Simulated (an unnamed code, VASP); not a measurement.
# One calculation of TiH2, two programs

```xyz
3
Lattice="-1.5965 1.5965 2.1335 1.5965 -1.5965 2.1335 1.5965 1.5965 -2.1335" Properties=species:S:1:pos:R:3 pbc="T T T"
Ti    0.0000    0.0000    0.0000
H     0.0000    1.5965    1.0668
H     1.5965    0.0000    1.0668
```

Alike in both runs: task single point; functional r2SCAN; k mesh 24 × 24 × 24; occupations gaussian, width 0.15 eV; no spin polarisation.

|  | VASP | unnamed code |
| --- | --- | --- |
| version | VASP 6.6.1 | unnamed code |
| potentials or method | VASP PAW PBE potentials, release 64 (Ti_sv, H) | scalar-relativistic, plane waves, PAW |
| plane-wave cutoff (eV) | 520 | 500 |
| valence electrons in the cell | 14 | 14 |

|  | VASP | unnamed code | unnamed code less VASP |
| --- | --- | --- | --- |
| gap on the k mesh at the Fermi level (eV) | none | none | - |
| pressure (GPa) | -2.3 | -2.8 | -0.45 |
| traceless stress, the component that is largest in VASP (GPa) | -0.60 | -0.53 | +0.069 |

VASP's potentials were made for PBE, not for r2SCAN. A gap of «none» marks a metal or a gap that the smearing closes.

How long it took:

|  | VASP | unnamed code |
| --- | --- | --- |
| wall time | not given | 31 s |
| run on | 1 core | 1 thread |
| processor | AMD EPYC 9R45 (Zen 5) | Arm Neoverse V1 |
| launch command | `mpirun -np 1 vasp_std > vasp.out` | `dft run input.yaml --threads 1 --pin off --max-ram 2560MiB --backend cpu --events-out ev --progress --plain --runs-dir out` |

Each time is that of a single run on a shared host, so it is rough. A run may also have computed things that aren't shown. The unnamed code was a development build.
